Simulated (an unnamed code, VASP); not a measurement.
## BaO in VASP and in the unnamed code

```
Ba O
1.0
     0.00000    2.78701    2.78701
     2.78701    0.00000    2.78701
     2.78701    2.78701    0.00000
Ba O
1 1
Direct
  0.00000 0.00000 0.00000
  0.50000 0.50000 0.50000
```

Alike in both runs: functional PBE; k mesh 8 × 8 × 8; occupations gaussian, width 0.02 eV; no spin polarisation.

The unnamed code relaxed the structure, and its values are those at the end. VASP's run is a single point on that final structure, the one shown.

```csv
,VASP,unnamed code
version,VASP 6.6.1,unnamed code
potentials or method,"VASP PAW PBE potentials, release 64 (Ba_sv, O_h)","scalar-relativistic, plane waves, PAW"
plane-wave cutoff (eV),1340,420
valence electrons in the cell,16,16
```

VASP gave:

- gap on the k mesh at the Fermi level (eV): 2.04
- least direct gap on the mesh (eV): 2.04
- pressure (GPa): 1.5

Problem. Estimate the unnamed code's values.

Solution. gap on the k mesh at the Fermi level (eV): 2.10; least direct gap on the mesh (eV): 2.10; pressure (GPa): 0.0.

Neither program's run includes spin-orbit coupling.
